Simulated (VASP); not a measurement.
# ZrSb3 (P6_3/mmc) in VASP: further runs, part 2 of 2

VASP 6.6.1. Earlier steps stand in the parts before.

## (3) Relaxation of cell and atoms, PBE

This run uses another cell than the first one, of 25.72 Å³/atom.

Contents of INCAR:

```
  PREC = Accurate
  ENCUT = 600
  EDIFF = 1E-6
  ISMEAR = 0
  SIGMA = 0.1
  LREAL = F
  LASPH = T
  NELM = 60
  ALGO = Normal
  ISIF = 3
  LWAVE = F
  LCHARG = F
  GGA = PE
  IBRION = 2
  NSW = 100
  EDIFFG = -0.01
```

Contents of KPOINTS:

```
Automatic mesh
0
Gamma
  6 6 8
```

Contents of POSCAR:

```
ZrSb3
1.0
    6.6029290652      0.0000000000      0.0000000000
   -3.3014645326      5.7183043099      0.0000000000
    0.0000000000      0.0000000000      5.4501525956
Zr Sb
2 6
Direct
    0.3333333333      0.6666666667      0.2500000000
    0.6666666667      0.3333333333      0.7500000000
    0.8198011324      0.6396022648      0.2500000000
    0.1801988676      0.8198011324      0.7500000000
    0.3603977352      0.1801988676      0.2500000000
    0.1801988676      0.3603977352      0.7500000000
    0.8198011324      0.1801988676      0.2500000000
    0.6396022648      0.8198011324      0.7500000000
```

Potentials or basis: VASP PAW PBE potentials, release 64 (Zr_sv, Sb).

Run with:

```sh
$ cat potpaw_PBE.64/Zr_sv/POTCAR potpaw_PBE.64/Sb/POTCAR > POTCAR
$ mpirun -np 1 vasp_std > vasp.out
```

OUTCAR:

```text
PREC = Accurate
   ENCUT = 600
   EDIFF = 1E-6
   ISMEAR = 0
   LREAL = F
   LASPH = T
   NELM = 60
   ISIF = 3
   GGA = PE
   IBRION = 2
   NSW = 100
   EDIFFG = -0.01

 ion  position               nearest neighbor table
   1  0.333  0.667  0.250-   4 3.24   4 3.24   8 3.24   8 3.24   6 3.24   6 3.24   3 3.31   5 3.31
                             7 3.31   7 3.31   3 3.31   5 3.31
   2  0.667  0.333  0.750-   7 3.24   7 3.24   5 3.24   5 3.24   3 3.24   3 3.24   6 3.31   8 3.31
                             4 3.31   4 3.31   6 3.31   8 3.31
   3  0.820  0.640  0.250-   5 3.03   7 3.03   2 3.24   2 3.24   1 3.31   1 3.31   4 3.42   4 3.42
                             8 3.42   8 3.42   7 3.57   5 3.57
   4  0.180  0.820  0.750-   8 3.03   6 3.03   1 3.24   1 3.24   2 3.31   2 3.31   3 3.42   3 3.42
                             5 3.42   5 3.42   8 3.57   6 3.57
   5  0.360  0.180  0.250-   7 3.03   3 3.03   2 3.24   2 3.24   1 3.31   1 3.31   6 3.42   6 3.42
                             4 3.42   4 3.42   7 3.57   3 3.57
   6  0.180  0.360  0.750-   4 3.03   8 3.03   1 3.24   1 3.24   2 3.31   2 3.31   7 3.42   7 3.42
                             5 3.42   5 3.42   4 3.57   8 3.57
   7  0.820  0.180  0.250-   5 3.03   3 3.03   2 3.24   2 3.24   1 3.31   1 3.31   6 3.42   6 3.42
                             8 3.42   8 3.42   5 3.57   3 3.57
   8  0.640  0.820  0.750-   4 3.03   6 3.03   1 3.24   1 3.24   2 3.31   2 3.31   3 3.42   3 3.42
                             7 3.42   7 3.42   4 3.57   6 3.57

  LATTYP: Found a hexagonal cell.
 ALAT       =     6.6029290652
 C/A-ratio  =     0.8254143793

  Lattice vectors:

 A1 = (   6.6029290652,   0.0000000000,   0.0000000000)
 A2 = (  -3.3014645326,   5.7183043099,   0.0000000000)
 A3 = (   0.0000000000,   0.0000000000,   5.4501525956)

Analysis of symmetry for initial positions (statically):
=====================================================================
 Subroutine PRICEL returns:
 Original cell was already a primitive cell.

 Routine SETGRP: Setting up the symmetry group for a
[... 162 lines left out ...]
   IVDW    =     0    specifies the selected vdW correction
   LEPSILON=     F    determine dielectric tensor
   LRPA    =     F    only Hartree local field effects (RPA)
 conjugate gradient relaxation of ions
 non-spin polarized calculation
 Gauss-broadening in eV      SIGMA  =   0.10
  energy-cutoff  :      600.00
  volume of cell :      205.78
 maximum number of plane-waves:      6890
 NGX is ok and might be reduce to    54

--------------------------------------- Ionic step        1  -------------------------------------------

 number of electron      54.0000001 magnetization

 Free energy of the ion-electron system (eV)
  ---------------------------------------------------
  ext. energy  EPLUGINS =         0.00000000
  ---------------------------------------------------
  free energy    TOTEN  =       -42.35165015 eV

  energy without entropy =      -42.31602741  energy(sigma->0) =      -42.33383878

------------------------ aborting loop because EDIFF is reached ----------------------------------------

  FORCE on cell =-STRESS in cart. coord.  units (eV):
  Direction    XX          YY          ZZ          XY          YZ          ZX
  --------------------------------------------------------------------------------------
  -------------------------------------------------------------------------------------
  Total       -0.7878566     -0.7878566      0.6982752     -0.0000000     -0.0000000      0.0000000
  in kB       -6.1340200     -6.1340200      5.4365659     -0.0000000     -0.0000000      0.0000000
  external PRESSURE =      -2.2771580 kB  Pullay stress =       0.0000000 kB
[... 323 lines left out ...]
--------------------------------------- Ionic step        9  -------------------------------------------

 number of electron      53.9999999 magnetization

 Free energy of the ion-electron system (eV)
  ---------------------------------------------------
  ext. energy  EPLUGINS =         0.00000000
  ---------------------------------------------------
  free energy    TOTEN  =       -42.38066577 eV

  energy without entropy =      -42.34973797  energy(sigma->0) =      -42.36520187

 E-fermi :   9.1928     XC(G=0): -10.4983

 val. band max:        9.1862213460   @ k =   0.1667  -0.0000   0.3750
 cond. band min:       9.2278387893   @ k =   0.3333   0.0000   0.2500
 fundamental gap:      0.0416174434
 Fermi energy:         9.1928416838

 k-point     1 :       0.0000    0.0000    0.0000
  band No.  band energies     occupation
      1     -40.7108      2.00000
      2     -40.7099      2.00000
      3     -18.7560      2.00000
      4     -18.7560      2.00000
      5     -18.7472      2.00000
      6     -18.7472      2.00000
[... 829 lines left out ...]
     31       9.9577      0.00000
     32      10.2012      0.00000

 [... further k-points ...]

------------------------ aborting loop because EDIFF is reached ----------------------------------------

  FORCE on cell =-STRESS in cart. coord.  units (eV):
  Direction    XX          YY          ZZ          XY          YZ          ZX
  --------------------------------------------------------------------------------------
  -------------------------------------------------------------------------------------
  Total        0.0318341      0.0318341      0.0126598      0.0000000      0.0000000     -0.0000000
  in kB        0.2509087      0.2509087      0.0997811      0.0000000      0.0000000     -0.0000000
  external PRESSURE =       0.2005329 kB  Pullay stress =       0.0000000 kB
[... 23 lines left out ...]
  FREE ENERGIE OF THE ION-ELECTRON SYSTEM (eV)
  ---------------------------------------------------
  free  energy   TOTEN  =       -42.3806657681 eV

  energy  without entropy=      -42.3497379732  energy(sigma->0) =      -42.36520187

 reached required accuracy - stopping structural energy minimisation
```

OSZICAR:

```text
N       E                     dE             d eps       ncg     rms          rms(c)
DAV:   1     0.505612037771E+03    0.50561E+03   -0.24042E+04  2240   0.163E+03
DAV:   2     0.682693343477E+01   -0.49879E+03   -0.49226E+03  2592   0.365E+02
[... 81 lines left out ...]
DAV:   1    -0.423819939533E+02   -0.15802E-02   -0.79774E-02  2264   0.157E+00    0.197E-01
DAV:   2    -0.423810660730E+02    0.92788E-03   -0.35819E-03  2776   0.276E-01    0.101E-01
DAV:   3    -0.423806622342E+02    0.40384E-03   -0.14046E-03  2928   0.176E-01    0.203E-02
DAV:   4    -0.423806637889E+02   -0.15547E-05   -0.99330E-05  2848   0.400E-02    0.135E-02
DAV:   5    -0.423806649841E+02   -0.11952E-05   -0.75238E-06  2968   0.116E-02    0.650E-03
DAV:   6    -0.423806657681E+02   -0.78399E-06   -0.18278E-06  1744   0.577E-03
   9 F= -.42380666E+02 E0= -.42365202E+02  d E =-.932694E-03
```

Wall time 15 min (1 thread of Intel Xeon 6975P-C (Granite Rapids), shared host); peak memory 0.55 GiB.

Results:

| Item | Value |
| --- | --- |
| Free energy | -42.3807 eV |
| Relaxed volume | 25.41 Å³/atom |
| Relaxed cell | a = 6.490 Å, b = 6.490 Å, c = 5.573 Å, α = 90.00°, β = 90.00°, γ = 120.00° |
| Space group after relaxing (to 0.1 Å) | P6_3/mmc (No. 194) |
| Energy gained by relaxing | 3.6 meV/atom |
| Ionic steps | 9 |
| Pressure after relaxing | 0.0 GPa |
| Band gap on the k mesh | zero (bands 27 and 28 overlap by 1.19 eV) |

The path:
```csv
step,energy change (eV),largest force (eV/Å),pressure (GPa),volume (Å³)
1,0.0000,0.0485,-0.23,205.78
2,-0.0086,0.0979,0.10,204.69
3,-0.0124,0.1589,0.51,203.40
4,-0.0177,0.1423,0.29,203.76
5,-0.0242,0.0875,-0.32,204.82
6,-0.0270,0.0553,-0.21,204.21
7,-0.0281,0.0130,-0.05,203.48
8,-0.0288,0.0066,-0.02,203.38
9,-0.0290,0.0002,0.02,203.28
```

Final structure:
```yaml
crystal:
  lattice:
    - [6.48975, 0.00000, 0.00000]
    - [-3.24487, 5.62029, 0.00000]
    - [0.00000, 0.00000, 5.57316]
  atoms:
    - { symbol: Zr, position: [0.33333, 0.66667, 0.25000] }
    - { symbol: Zr, position: [0.66667, 0.33333, 0.75000] }
    - { symbol: Sb, position: [0.82276, 0.64552, 0.25000] }
    - { symbol: Sb, position: [0.17724, 0.82276, 0.75000] }
    - { symbol: Sb, position: [0.35448, 0.17724, 0.25000] }
    - { symbol: Sb, position: [0.17724, 0.35448, 0.75000] }
    - { symbol: Sb, position: [0.82276, 0.17724, 0.25000] }
    - { symbol: Sb, position: [0.64552, 0.82276, 0.75000] }
```

Caveat: spin-orbit coupling is left out, which moves the levels of the heavy elements.

The gap in the log of VASP goes by the Fermi energy; the results here count the filled bands.